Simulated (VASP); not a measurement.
A run of VASP 6.6.1 is set up as follows.

File INCAR:

```
  PREC = Accurate
  ENCUT = 520
  EDIFF = 1E-6
  ISMEAR = 0
  SIGMA = 0.05
  LREAL = F
  LASPH = T
  NELM = 100
  ALGO = Normal
  ISIF = 2
  LWAVE = F
  LCHARG = T
  GGA = PS
  LELF = T
  LVHAR = T
  NBANDS = 16
```

File KPOINTS:

```
Automatic mesh
0
Gamma
  8 8 8
```

POSCAR

```
AcTe
1.0
    2.3648431750      1.3653428437      3.8601771752
   -2.3648431750      1.3653428437      3.8601771752
    0.0000000000     -2.7306856873      3.8601771752
Ac Te
1 1
Direct
    0.5000000000      0.5000000000      0.5000000000
    0.0000000000      0.0000000000      0.0000000000
```

Potentials or basis: VASP PAW PBE potentials, release 64 (Ac, Te).

Launch:

```bash
$ cat potpaw_PBE.64/Ac/POTCAR potpaw_PBE.64/Te/POTCAR > POTCAR
$ mpirun -np 1 vasp_std > vasp.out
```

(1) Predict the pressure.

(2) What does it give for the band gap on the k mesh?

Results:

(1) -2.1 GPa.

(2) zero (an odd number of electrons rules out a gap without spin polarisation).

Caveat: the PAW data sets were made with another functional, which shifts forces and pressure a little; spin-orbit coupling is left out, which moves the levels of the heavy elements; an odd number of electrons without spin polarisation forces a metal; a magnetic or distorted state may lie lower.

The PBEsol single point behind this (2 atoms in its input) needed 65 s of wall time on one MPI rank of Intel Xeon Platinum 8488C (Sapphire Rapids). The host was shared, so the time is rough.
